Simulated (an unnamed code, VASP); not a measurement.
Two plane-wave programs on SiI

```
Si I
1.0
     0.00000    3.35678    3.35678
     3.35678    0.00000    3.35678
     3.35678    3.35678    0.00000
Si I
1 1
Cartesian
  0.0000 0.0000 0.0000
  1.6784 1.6784 1.6784
```

Alike in both runs: functional LDA; k mesh 5 × 5 × 5; no spin polarisation.

The unnamed code relaxed the structure, and its values are those at the end. VASP's run is a single point on that final structure, the one shown.

```csv
,VASP,unnamed code
version,VASP 6.6.1,unnamed code
potentials or method,"VASP PAW LDA potentials, release 64 (Si, I), cutoff 500 eV",PAW plane waves
occupations,"fermi-dirac, width 0.1 eV",fermi-dirac
valence electrons in the cell,11,21
```

```tsv
	VASP	unnamed code	unnamed code less VASP
gap on the k mesh at the Fermi level (eV)	none	none	-
pressure (GPa)	0.0	0.0	-0.01
```

LDA's correlation is that of Perdew and Zunger in VASP and of Perdew and Wang (1992) in the unnamed code. A gap of «none» marks a metal or a gap that the smearing closes. VASP's potentials hold 11 valence electrons a cell and the unnamed code's 21, so a difference there can come from the potentials and not from the codes.

Spin-orbit coupling is off throughout.
